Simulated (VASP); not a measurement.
AlC:

```
Al C
1.0
     0.00000    2.25778    2.25778
     2.25778    0.00000    2.25778
     2.25778    2.25778    0.00000
Al C
1 1
Direct
  0.50000 0.50000 0.50000
  0.00000 0.00000 0.00000
```

The cell was generated, and may not be a known phase.

| Item | Value |
| --- | --- |
| Program | VASP 6.6.1 |
| Task | relaxation of cell and atoms |
| Functional | PBE |
| Potentials or basis | VASP PAW PBE potentials, release 64 (Al, C) |
| Cutoff | 600 eV |
| k mesh | 7 × 7 × 7 |
| Occupations | gaussian, width 0.2 eV |
| Spin | no spin polarisation |

At the start: pressure -22.5 GPa; volume 11.51 Å³/atom.

**Question.** How do energy, volume and symmetry change on relaxing?

**Answer.** Over 3 steps the energy falls by 145.4 meV/atom and the volume is 9.72 Å³/atom (-15.5 %); space group Fm-3m (No. 225, to 0.1 Å) before and after.

The path:
| step | energy change (eV) | largest force (eV/Å) | pressure (GPa) | volume (Å³) |
| --- | --- | --- | --- | --- |
| 1 | 0.0000 | 0.0000 | -22.50 | 23.02 |
| 2 | -0.2243 | 0.0000 | 16.31 | 18.04 |
| 3 | -0.2909 | 0.0000 | -0.04 | 19.44 |

Final structure:
```
Al C
1.0
     0.00000    2.13416    2.13416
     2.13416    0.00000    2.13416
     2.13416    2.13416    0.00000
Al C
1 1
Direct
  0.50000 0.50000 0.50000
  0.00000 0.00000 0.00000
```

Caveat: the volume moved by over 15 % at a fixed basis, so the end points are rough; an odd number of electrons without spin polarisation forces a metal; a magnetic or distorted state may lie lower.

Cost: the PBE cell relaxation behind this (2 atoms in its input) took 9.7 s on one MPI rank of Intel Xeon 8481C. The command was `mpirun -np 1 vasp_std > vasp.out`. The host was shared, so the time is rough.
